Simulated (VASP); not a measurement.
# InSb in VASP: a series of runs, part 2 of 2

VASP 6.6.1. Earlier steps stand in the parts before.

**4. Single point, PBE+D3(BJ)**

INCAR

```
  PREC = Accurate
  ENCUT = 400
  EDIFF = 1E-6
  ISMEAR = 0
  SIGMA = 0.05
  LREAL = False
  LASPH = True
  NELM = 120
  ALGO = Normal
  ISIF = 2
  LWAVE = False
  LCHARG = True
  LDIPOL = True
  IDIPOL = 3
  DIPOL = 0.5 0.5 0.392
  GGA = PE
  IVDW = 12
  LELF = True
  LVHAR = True
  LVACPOTAV = True
  NBANDS = 26
  GGA_COMPAT = False
  NELMDL = -8
```

KPOINTS

```
regular mesh
0
Gamma
  6 6 1
```

POSCAR

```
InSb
1.0
    4.6453223757      0.0000000000      0.0000000000
   -2.3226611879      4.0229671861      0.0000000000
    0.0000000000      0.0000000000     19.0491149520
In Sb
2 2
Direct
    0.3333333333      0.6666666667      0.2768925217
    0.0000000000      1.0000000000      0.5485354558
    0.6666666667      0.3333333333      0.2362314476
    0.3333333333      0.6666666667      0.5078743816
```

Potentials or basis: VASP PAW PBE potentials, release 64 (In_d, Sb).

Run with:

```bash
cat potpaw_PBE.64/In_d/POTCAR potpaw_PBE.64/Sb/POTCAR > POTCAR
mpirun -np 1 vasp_std > vasp.out
```

OUTCAR:

```text
PREC = Accurate
   ENCUT = 400
   EDIFF = 1E-6
   ISMEAR = 0
   LREAL = False
   LASPH = True
   NELM = 120
   ISIF = 2
   GGA = PE
   IVDW = 12
   NELMDL = -8
 IVDW          = 12

 ion  position               nearest neighbor table
   1  0.333  0.667  0.277-   3 2.79   3 2.79   3 2.79
   2  0.000  0.000  0.549-   4 2.79   4 2.79   4 2.79
   3  0.667  0.333  0.236-   1 2.79   1 2.79   1 2.79
   4  0.333  0.667  0.508-   2 2.79   2 2.79   2 2.79

  LATTYP: Found a hexagonal cell.
 ALAT       =     4.6453223757
 C/A-ratio  =     4.1007089307

  Lattice vectors:

 A1 = (   4.6453223757,   0.0000000000,   0.0000000000)
 A2 = (  -2.3226611879,   4.0229671861,   0.0000000000)
 A3 = (   0.0000000000,   0.0000000000,  19.0491149520)

Analysis of symmetry for initial positions (statically):
=====================================================================
 Subroutine PRICEL returns:
 Original cell was already a primitive cell.

 Routine SETGRP: Setting up the symmetry group for a
 hexagonal supercell.

 Subroutine GETGRP returns: Found  6 space group operations
 (whereof  6 operations were pure point group operations)
 out of a pool of 24 trial point group operations.
[... 154 lines left out ...]
 cond. band min:      -0.7696200074   @ k =   0.0000   0.0000   0.0000
 fundamental gap:      0.0767044675
 Fermi energy:        -0.8002637378

 k-point     1 :       0.0000    0.0000    0.0000
  band No.  band energies     occupation
      1     -15.7592      2.00000
      2     -15.6952      2.00000
      3     -15.6952      2.00000
      4     -15.6196      2.00000
      5     -15.6196      2.00000
      6     -15.0656      2.00000
[... 192 lines left out ...]
     25       4.4354      0.00000
     26       4.7367      0.00000

------------------------ aborting loop because EDIFF is reached ----------------------------------------

 Edisp (eV)   -0.71234

 E8    (eV) :    -0.3496

  FORCE on cell =-STRESS in cart. coord.  units (eV):
  Direction    XX          YY          ZZ          XY          YZ          ZX
  --------------------------------------------------------------------------------------
  -------------------------------------------------------------------------------------
  Total      -0.01532    -0.01532    -0.96177     0.00000     0.00000     0.00000
  in kB      -0.06895    -0.06895    -4.32858     0.00000     0.00000     0.00000
  external pressure =       -1.49 kB  Pullay stress =        0.00 kB

 VOLUME and BASIS-vectors are now :
 -----------------------------------------------------------------------------
  energy-cutoff  :      400.00
  volume of cell :      355.99
      direct lattice vectors                 reciprocal lattice vectors
     4.645322376  0.000000000  0.000000000     0.215270313  0.124286373  0.000000000
    -2.322661188  4.022967186  0.000000000     0.000000000  0.248572746  0.000000000
     0.000000000  0.000000000 19.049114952     0.000000000  0.000000000  0.052495877

 POSITION                                       TOTAL-FORCE (eV/Angst)
 -----------------------------------------------------------------------------------
     -0.00000      2.68198      5.27456        -0.000000      0.000000      0.205478
      0.00000      0.00000     10.44911         0.000000     -0.000000     -0.052618
      2.32266      1.34099      4.50000         0.000000     -0.000000     -0.004480
     -0.00000      2.68198      9.67456        -0.000000     -0.000000     -0.148379
 -----------------------------------------------------------------------------------
    total drift:                                0.000001     -0.000000     -0.001254

  FREE ENERGIE OF THE ION-ELECTRON SYSTEM (eV)
  ---------------------------------------------------
  free  energy   TOTEN  =       -13.1412608811 eV

  energy  without entropy=      -13.1400489268  energy(sigma->0) =      -13.14065490

 vacuum level on the upper side and lower side of the slab         2.863         4.273
```

OSZICAR:

```text
N       E                     dE             d eps       ncg     rms          rms(c)
DAV:   1     0.236619482018E+03    0.23662E+03   -0.12414E+04   396   0.899E+02
DAV:   2     0.582992864436E+01   -0.23079E+03   -0.22783E+03   432   0.259E+02
DAV:   3    -0.122393591816E+02   -0.18069E+02   -0.17995E+02   452   0.987E+01
[... 17 lines left out ...]
DAV:  21    -0.124288922552E+02   -0.68580E-04   -0.29477E-06   344   0.524E-03    0.310E-03
DAV:  22    -0.124289081065E+02   -0.15851E-04   -0.42639E-07   358   0.276E-03    0.808E-04
DAV:  23    -0.124289177204E+02   -0.96139E-05   -0.56042E-07   320   0.208E-03    0.700E-04
DAV:  24    -0.124289192140E+02   -0.14936E-05   -0.79782E-08   306   0.165E-03    0.272E-04
DAV:  25    -0.124289195426E+02   -0.32853E-06   -0.44662E-08   278   0.797E-04
   1 F= -.13141261E+02 E0= -.13140655E+02  d E =-.121195E-02
```

Wall time 89 s (1 thread of Intel Xeon 8481C, shared host); peak memory 0.34 GiB.

Results:

- Free energy: -13.1413 eV
- Largest force: 0.205 eV/Å
- Band gap on the k mesh: 0.08 eV
- Dispersion energy per atom: -0.178 eV

Forces in eV/Å, atoms in the order of the input:
```
In   0.000  0.000  0.205
In   0.000  0.000 -0.053
Sb   0.000  0.000 -0.004
Sb   0.000  0.000 -0.148
```

Levels at points of the mesh, in eV from the valence-band top:
```tsv
k point	band 15	band 16	band 17	band 18	band 19	band 20	band 21	band 22
(0.00, 0.00, 0.00)	-0.69	-0.69	0.00	0.00	0.08	0.74	2.04	3.41
(0.50, 0.00, 0.00)	-1.85	-1.31	-1.16	-0.53	0.59	1.35	1.64	2.37
```

Caveat: semilocal functionals underestimate gaps, and a narrow one can read as zero; spin-orbit coupling is left out, which moves the levels of the heavy elements.

**5. Summary**

```tsv
cell	gap on the mesh (eV)	largest force (eV/Å)
as given, atomic positions A	0.15	0.10
as given, atomic positions B	0.17	0.11
as given, atomic positions C	0.08	0.21
```

Alike in all rows: task single point; level PBE+D3(BJ); potentials or basis VASP PAW PBE potentials, release 64 (In_d, Sb); no spin polarisation; k mesh 6 × 6 × 1; cutoff (eV) 400; smearing gaussian 0.05 eV.

Caveats: semilocal functionals underestimate gaps, and a narrow one can read as zero; spin-orbit coupling is left out, which moves the levels of the heavy elements.

Total energies depend on the potentials used, so only differences within one code and one set of settings carry meaning.
